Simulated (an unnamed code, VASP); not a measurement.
## Fe: VASP beside the unnamed code

INCAR

```
PREC = Accurate
ENCUT = 600
EDIFF = 1E-6
ISMEAR = -1
SIGMA = 0.05
LREAL = False
LASPH = True
NELM = 200
ALGO = Normal
ISIF = 2
LWAVE = False
LCHARG = True
ISPIN = 2
MAGMOM = 1.107 -0.877 -0.781 -0.781
LORBIT = 11
LMAXMIX = 4
GGA = PE
LELF = True
LVHAR = True
NBANDS = 28
GGA_COMPAT = False
```

KPOINTS

```
regular mesh
0
Gamma
  17 17 5
```

POSCAR

```
Fe
1.0
    2.4184594921      0.0000000000      0.0000000000
   -1.2092297461      2.0944473581      0.0000000000
    0.0000000000      0.0000000000      7.8570737539
Fe
4
Direct
    1.0000000000      0.0000000000      1.0000000000
    0.0000000000      0.0000000000      0.5000000000
    0.3333333333      0.6666666667      0.2500000000
    0.6666666667      0.3333333333      0.7500000000
```

Input for the unnamed code:

```yaml
crystal:
  lattice:
    - [2.4184594921, 0.0, 0.0]
    - [-1.2092297461, 2.0944473581, 0.0]
    - [0.0, 0.0, 7.8570737539]
  atoms:
    - { symbol: Fe, position: [1.0, 0.0, 1.0], spin: 1.107 }
    - { symbol: Fe, position: [0.0, 0.0, 0.5], spin: -0.877 }
    - { symbol: Fe, position: [0.3333333333, 0.6666666667, 0.25], spin: -0.781 }
    - { symbol: Fe, position: [0.6666666667, 0.3333333333, 0.75], spin: -0.781 }
hamiltonian:
  xc: pbe
  pseudopotentials:
    kind: paw
    paw:
      Fe: "pseudopotentials/Fe.paw"
basis:
  ecutwfc: 420
  fft_grid_basis: typed
kpoints:
  mp_grid: { grid: [17, 17, 5], shift: [0, 0, 0] }
magnetization:
  spin_polarized: true
scf:
  occupations: { method: fermi_dirac, width: 0.05 }
  lower_state_search: "off"
output:
  stress: true
```

Alike in both runs: task single point; functional PBE; k mesh 17 × 17 × 5; occupations fermi-dirac, width 0.05 eV; collinear spin.

|  | VASP | unnamed code |
| --- | --- | --- |
| version | VASP 6.6.1 | unnamed code |
| potentials or method | VASP PAW PBE potentials, release 64 (Fe) | plane waves (420 eV) with PAW, scalar-relativistic |
| plane-wave cutoff (eV) | 600 | 420 |
| valence electrons in the cell | 32 | 64 |

```csv
,VASP,unnamed code,unnamed code less VASP
pressure (GPa),11.6,12.2,+0.54
"traceless stress, the component that is largest in VASP (GPa)",-0.59,-0.80,-0.212
net moment per atom (μB),0.29,0.29,-0.002
size of the moment on the site where the two differ most (μB),0.80,0.74,-0.063
```

Site moments also hang on the region over which each program counts them. VASP's potentials hold 32 valence electrons a cell and the unnamed code's 64, so a difference there can come from the potentials and not from the codes.

Cost of the runs:

|  | VASP | unnamed code |
| --- | --- | --- |
| wall time | not given | 126 s |
| run on | 1 core | 1 thread |
| processor | Intel Xeon 8259CL | Intel Xeon Platinum 8259CL (Skylake/Cascade Lake) |
| launch command | `mpirun -np 1 vasp_std > vasp.out` | `dft run input.yaml --threads 1 --pin off --max-ram 3584MiB --backend cpu --events-out ev --progress --plain --runs-dir out` |

Each time is that of a single run on a shared host, so it is rough. A run may also have computed things that aren't shown. The unnamed code was a development build.
